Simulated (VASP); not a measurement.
# GaSb (an interface model) in VASP: single point with PBE

Aim: the single point of GaSb (an interface model) with PBE.

Everything below comes from runs of VASP 6.6.1. Logs are shortened: lines on timing, memory, paths and dates and some standing lists are left out, and cuts for length are marked.

### Step 1. The cell of the first run

The cell holds layers of an interface, 12 atoms: a = 4.394 Å, b = 4.394 Å, c = 21.565 Å, α = 90.00°, β = 90.00°, γ = 120.00°.

### Step 2. Single point, PBE

Contents of INCAR:

```
  PREC = Accurate
  ENCUT = 520
  EDIFF = 1E-6
  ISMEAR = 0
  SIGMA = 0.1
  LREAL = False
  LASPH = True
  NELM = 100
  ALGO = Normal
  ISIF = 2
  LWAVE = False
  LCHARG = False
  GGA = PE
  NBANDS = 66
```

Contents of KPOINTS:

```
Automatic mesh
0
Gamma
  12 12 2
```

Contents of POSCAR:

```
GaSb
1.0
    4.3938492978      0.0000000000      0.0000000000
   -2.1969246489      3.8051851123      0.0000000000
    0.0000000000      0.0000000000     21.5645570988
Ga Sb
6 6
Direct
    0.0000000000      0.0000000000     -0.0044941494
    0.3333333333      0.6666666667      0.1624073693
    0.6666666667      0.3333333333      0.3288951954
    0.6666666667      0.3333333333      0.7125926307
    0.3333333333      0.6666666667      0.5461048046
    0.0000000000      0.0000000000      0.8794941494
    0.6666666667      0.3333333333      0.2051477530
    0.3333333333      0.6666666667      0.0387999216
    0.0000000000      0.0000000000      0.3708870341
    1.0000000000      0.0000000000      0.5041129659
    0.3333333333      0.6666666667      0.6698522470
    0.6666666667      0.3333333333      0.8362000784
```

Potentials or basis: VASP PAW PBE potentials, release 64 (Ga_d, Sb).

Launch:

```
$ cat potpaw_PBE.64/Ga_d/POTCAR potpaw_PBE.64/Sb/POTCAR > POTCAR
$ mpirun -np 1 vasp_std > vasp.out
```

OUTCAR:

```text
PREC = Accurate
   ENCUT = 520
   EDIFF = 1E-6
   ISMEAR = 0
   LREAL = False
   LASPH = True
   NELM = 100
   ISIF = 2
   GGA = PE

 ion  position               nearest neighbor table
   1  0.000  0.000  0.996-   6 2.50   8 2.70   8 2.70   8 2.70
   2  0.333  0.667  0.162-   8 2.67   7 2.70   7 2.70   7 2.70
   3  0.667  0.333  0.329-   7 2.67   9 2.69   9 2.69   9 2.69
   4  0.667  0.333  0.713-  12 2.67  11 2.70  11 2.70  11 2.70
   5  0.333  0.667  0.546-  11 2.67  10 2.69  10 2.69  10 2.69
   6  0.000  0.000  0.879-   1 2.50  12 2.70  12 2.70  12 2.70
   7  0.667  0.333  0.205-   3 2.67   2 2.70   2 2.70   2 2.70
   8  0.333  0.667  0.039-   2 2.67   1 2.70   1 2.70   1 2.70
   9  0.000  0.000  0.371-   3 2.69   3 2.69   3 2.69  10 2.87
  10  0.000  0.000  0.504-   5 2.69   5 2.69   5 2.69   9 2.87
  11  0.333  0.667  0.670-   5 2.67   4 2.70   4 2.70   4 2.70
  12  0.667  0.333  0.836-   4 2.67   6 2.70   6 2.70   6 2.70

  LATTYP: Found a hexagonal cell.
 ALAT       =     4.3938492978
 C/A-ratio  =     4.9078963882

  Lattice vectors:

 A1 = (   4.3938492978,   0.0000000000,   0.0000000000)
 A2 = (  -2.1969246489,   3.8051851123,   0.0000000000)
 A3 = (   0.0000000000,   0.0000000000,  21.5645570988)

Analysis of symmetry for initial positions (statically):
=====================================================================
 Subroutine PRICEL returns:
 Original cell was already a primitive cell.

 Routine SETGRP: Setting up the symmetry group for a
 hexagonal supercell.

 Subroutine GETGRP returns: Found 12 space group operations
 (whereof  6 operations were pure point group operations)
 out of a pool of 24 trial point group operations.

The static configuration has the point symmetry C_3v.
 The point group associated with its full space group is D_3d.

Analysis of symmetry for dynamics (positions and initial velocities):
=====================================================================
 Subroutine PRICEL returns:
 Original cell was already a primitive cell.

 Routine SETGRP: Setting up the symmetry group for a
 hexagonal supercell.

 Subroutine GETGRP returns: Found 12 space group operations
 (whereof  6 operations were pure point group operations)
 out of a pool of 24 trial point group operations.

The dynamic configuration has the point symmetry C_3v.
 The point group associated with its full space group is D_3d.

 Subroutine INISYM returns: Found 12 space group operations
 (whereof  6 operations are pure point group operations),
 and found     1 'primitive' translations

----------------------------------------------------------------------------------------

                                     Primitive cell

  volume of cell :     360.5467

  direct lattice vectors                    reciprocal lattice vectors
     4.393849298  0.000000000  0.000000000     0.227590874  0.131399652  0.000000000
    -2.196924649  3.805185112  0.000000000     0.000000000  0.262799304  0.000000000
     0.000000000  0.000000000 21.564557099     0.000000000  0.000000000  0.046372388

  length of vectors
     4.393849298  4.393849298 21.564557099     0.262799304  0.262799304  0.046372388

  position of ions in fractional coordinates (direct lattice)
     0.000000000  0.000000000  0.995505851
     0.333333333  0.666666667  0.162407369
     0.666666667  0.333333333  0.328895195
     0.666666667  0.333333333  0.712592631
     0.333333333  0.666666667  0.546104805
     0.000000000  0.000000000  0.879494149
     0.666666667  0.333333333  0.205147753
     0.333333333  0.666666667  0.038799922
     0.000000000  0.000000000  0.370887034
     0.000000000  0.000000000  0.504112966
     0.333333333  0.666666667  0.669852247
     0.666666667  0.333333333  0.836200078

  ion indices of the primitive-cell ions
   primitive index   ion index
                 1           1
                 2           2
                 3           3
                 4           4
                 5           5
                 6           6
                 7           7
                 8           8
                 9           9
                10          10
                11          11
                12          12

----------------------------------------------------------------------------------------

 KPOINTS: Automatic mesh

Automatic generation of k-mesh.
 Grid dimensions read from file:
 generate k-points for:   12   12    2

 Generating k-lattice:

  Cartesian coordinates                     Fractional coordinates (reciprocal lattice)
     0.018965906  0.010949971  0.000000000     0.083333333  0.000000000  0.000000000
     0.000000000  0.021899942  0.000000000     0.000000000  0.083333333  0.000000000
     0.000000000  0.000000000  0.023186194     0.000000000  0.000000000  0.500000000

  Length of vectors
     0.021899942  0.021899942  0.023186194

  Shift w.r.t. Gamma in fractional coordinates (k-lattice)
     0.000000000  0.000000000  0.000000000

 Subroutine IBZKPT returns following result:
 ===========================================

 Found     38 irreducible k-points:

 Following reciprocal coordinates:
            Coordinates               Weight
  0.000000  0.000000  0.000000      1.000000
  0.083333  0.000000  0.000000      6.000000
  0.166667 -0.000000  0.000000      6.000000
  0.250000  0.000000  0.000000      6.000000
  0.333333  0.000000  0.000000      6.000000
  0.416667  0.000000  0.000000      6.000000
[... 16 lines left out ...]
  0.250000  0.000000  0.500000      6.000000
  0.333333  0.000000  0.500000      6.000000
 [... further k-points ...]
   k-points           NKPTS =     38   k-points in BZ     NKDIM =     38   number of bands    NBANDS=     66
   number of dos      NEDOS =    301   number of ions     NIONS =     12
   total plane-waves  NPLWV = 207360
   dimension x,y,z NGX =    36 NGY =   36 NGZ =  160
   dimension x,y,z NGXF=    72 NGYF=   72 NGZF=  320
   ions per type =               6   6
   NGX,Y,Z   is equivalent  to a cutoff of  13.62, 13.62, 12.33 a.u.
   NGXF,Y,Z  is equivalent  to a cutoff of  27.24, 27.24, 24.67 a.u.
 SYSTEM =  unknown system
   PREC   = accura    normal or accurate (medium, high low for compatibility)
   ISTART =      0    job   : 0-new  1-cont  2-samecut
   ICHARG =      2    charge: 1-file 2-atom 10-const
   ISPIN  =      1    spin polarized calculation?
   LNONCOLLINEAR =      F non collinear calculations
   LSORBIT =      F    spin-orbit coupling
   LASPH  =      T    aspherical Exc in radial PAW
   ENCUT  =  520.0 eV  38.22 Ry    6.18 a.u.   8.17  8.17 40.10*2*pi/ulx,y,z
   NELM   =    100;   NELMIN=  2; NELMDL= -5     # of ELM steps
   EDIFF  = 0.1E-05   stopping-criterion for ELM
   LREAL  =      F    real-space projection
   EDIFFG = 0.1E-04   stopping-criterion for IOM
   NSW    =      0    number of steps for IOM
   IBRION =     -1    ionic relax: 0-MD 1-quasi-New 2-CG
   NFREE  =      0    steps in history (QN), initial steepest desc. (CG)
   ISIF   =      2    stress and relaxation
   ISYM   =      2    0-nonsym 1-usesym 2-fastsym
   POTIM  = 0.5000    time-step for ionic-motion
   TEBEG  =    0.0;   TEEND  =   0.0 temperature during run
   PSTRESS=    0.0 pullay stress
   NELECT =     108.0000    total number of electrons
   NUPDOWN=      -1.0000    fix difference up-down
   EMIN   =  10.00;   EMAX   =-10.00  energy-range for DOS
   EFERMI =   0.00;   METHOD = LEGACY
   ISMEAR =     0;   SIGMA  =   0.10  broadening in eV -4-tet -1-fermi 0-gaus
   EFERMI_NEDOS =   21; number of points for ismear=-14 and -15
   IALGO  =     38    algorithm
   IMIX   =      4    mixing-type and parameters
     AMIX     =   0.40;   BMIX     =  1.00
     AMIX_MAG =   1.60;   BMIX_MAG =  1.00
  volume/ion in A,a.u.               =      30.05       202.76
  Fermi-wavevector in a.u.,A,eV,Ry     =   1.095374  2.069956 16.324858  1.199843
  Thomas-Fermi vector in A             =   2.231696
   LORBIT       =      0    0 simple, 1 ext, 2 COOP (PROOUT), +10 PAW based schemes
   GGA     = PE    functional components
   LHFCALC =     F    Hartree Fock is set to
   AEXX    =    0.0000 exact exchange contribution
   IVDW    =     0    specifies the selected vdW correction
   LEPSILON=     F    determine dielectric tensor
   LRPA    =     F    only Hartree local field effects (RPA)
 non-spin polarized calculation
 Gauss-broadening in eV      SIGMA  =   0.10
  energy-cutoff  :      520.00
  volume of cell :      360.55
 maximum number of plane-waves:      9740
 NGX is ok and might be reduce to    36

 number of electron     107.9999996 magnetization

 Free energy of the ion-electron system (eV)
  ---------------------------------------------------
  ext. energy  EPLUGINS =         0.00000000
  ---------------------------------------------------
  free energy    TOTEN  =       -43.73029160 eV

  energy without entropy =      -43.72602423  energy(sigma->0) =      -43.72815791

 E-fermi :   4.5460     XC(G=0):  -8.8861

 val. band max:        4.5414700435   @ k =   0.0000   0.0000   0.0000
 cond. band min:       4.5575138458   @ k =   0.0000   0.0000   0.0000
 fundamental gap:      0.0160438023
 Fermi energy:         4.5459555850

 k-point     1 :       0.0000    0.0000    0.0000
  band No.  band energies     occupation
      1     -10.9229      2.00000
      2     -10.9229      2.00000
      3     -10.9224      2.00000
      4     -10.9224      2.00000
      5     -10.9222      2.00000
      6     -10.9219      2.00000
[... 58 lines left out ...]
     65       7.4043      0.00000
     66       7.6762      0.00000

 k-point     2 :       0.0833    0.0000    0.0000
  band No.  band energies     occupation
      1     -10.9277      2.00000
      2     -10.9267      2.00000
      3     -10.9220      2.00000
      4     -10.9215      2.00000
      5     -10.9181      2.00000
      6     -10.9179      2.00000
[... 58 lines left out ...]
     65       7.4588      0.00000
     66       7.5244      0.00000

 k-point     3 :       0.1667   -0.0000    0.0000
  band No.  band energies     occupation
      1     -10.9337      2.00000
      2     -10.9317      2.00000
      3     -10.9195      2.00000
      4     -10.9190      2.00000
      5     -10.9141      2.00000
      6     -10.9140      2.00000
[... 1438 lines left out ...]
     65       8.1798      0.00000
     66       8.3041      0.00000

 k-point    24 :       0.3333    0.0000    0.5000
  band No.  band energies     occupation
      1     -10.9456      2.00000
      2     -10.9412      2.00000
      3     -10.9128      2.00000
      4     -10.9124      2.00000
      5     -10.9077      2.00000
      6     -10.9074      2.00000
[... 58 lines left out ...]
     65       8.0724      0.00000
     66       8.4626      0.00000

 [... further k-points ...]
[... 5 lines left out ...]
  --------------------------------------------------------------------------------------
  -------------------------------------------------------------------------------------
  Total        1.1887780      1.1887780      0.2056287      0.0000000      0.0000000      0.0000000
  in kB        5.2826260      5.2826260      0.9137612      0.0000000      0.0000000      0.0000000
  external PRESSURE =       3.8263377 kB  Pullay stress =       0.0000000 kB

 VOLUME and BASIS-vectors are now :
 -----------------------------------------------------------------------------
  energy-cutoff  :      520.00
  volume of cell :      360.55
      direct lattice vectors                 reciprocal lattice vectors
     4.393849298  0.000000000  0.000000000     0.227590874  0.131399652  0.000000000
    -2.196924649  3.805185112  0.000000000     0.000000000  0.262799304  0.000000000
     0.000000000  0.000000000 21.564557099     0.000000000  0.000000000  0.046372388

 POSITION                                       TOTAL-FORCE (eV/Angst)
 -----------------------------------------------------------------------------------
      0.00000      0.00000     21.46764        -0.000000      0.000000     -0.000229
     -0.00000      2.53679      3.50224        -0.000000      0.000000      0.003330
      2.19692      1.26840      7.09248         0.000000      0.000000      0.002843
      2.19692      1.26840     15.36674        -0.000000     -0.000000     -0.003330
     -0.00000      2.53679     11.77651         0.000000     -0.000000     -0.002843
      0.00000      0.00000     18.96590         0.000000     -0.000000      0.000229
      2.19692      1.26840      4.42392         0.000000     -0.000000     -0.001149
     -0.00000      2.53679      0.83670         0.000000     -0.000000      0.000235
      0.00000      0.00000      7.99801         0.000000      0.000000     -0.014346
      0.00000      0.00000     10.87097         0.000000     -0.000000      0.014346
     -0.00000      2.53679     14.44507         0.000000      0.000000      0.001149
      2.19692      1.26840     18.03228         0.000000     -0.000000     -0.000235
 -----------------------------------------------------------------------------------
    total drift:                                0.000000      0.000000     -0.000000

  FREE ENERGIE OF THE ION-ELECTRON SYSTEM (eV)
  ---------------------------------------------------
  free  energy   TOTEN  =       -43.7302915974 eV

  energy  without entropy=      -43.7260242314  energy(sigma->0) =      -43.72815791
```

Wall time 37 min (1 thread of Intel Xeon 8259CL, shared host); peak memory 0.92 GiB.

What came out:

```yaml
Free_energy: -43.7303 eV
Pressure: 0.4 GPa
Largest_force: 0.014 eV/Å
Band_gap_on_the_k_mesh: zero (bands 54 and 55 overlap by 0.05 eV)
```

Forces in eV/Å, atoms in the order of the input:
```
Ga   0.000  0.000  0.000
Ga   0.000  0.000  0.003
Ga   0.000  0.000  0.003
Ga   0.000  0.000 -0.003
Ga   0.000  0.000 -0.003
Ga   0.000  0.000  0.000
Sb   0.000  0.000 -0.001
Sb   0.000  0.000  0.000
Sb   0.000  0.000 -0.014
Sb   0.000  0.000  0.014
Sb   0.000  0.000  0.001
Sb   0.000  0.000  0.000
```

Stress tensor (GPa, compression positive):
```
0.53 0.00 0.00
0.00 0.53 0.00
0.00 0.00 0.09
```

Levels at points of the mesh, in eV from the Fermi level:
```tsv
k point	band 51	band 52	band 53	band 54	band 55	band 56	band 57	band 58
(0.00, 0.00, 0.00)	-0.42	-0.30	-0.30	0.00	0.00	0.01	0.24	0.55
(0.50, 0.00, 0.00)	-1.75	-1.50	-1.02	-0.98	-0.05	0.62	0.63	1.22
(0.00, 0.00, 0.50)	-0.29	-0.23	-0.23	-0.04	-0.04	0.21	0.36	0.60
(0.50, 0.00, 0.50)	-1.90	-1.41	-1.33	-1.05	0.41	0.55	0.74	0.96
```

Caveat: spin-orbit coupling is left out, which moves the levels of the heavy elements.
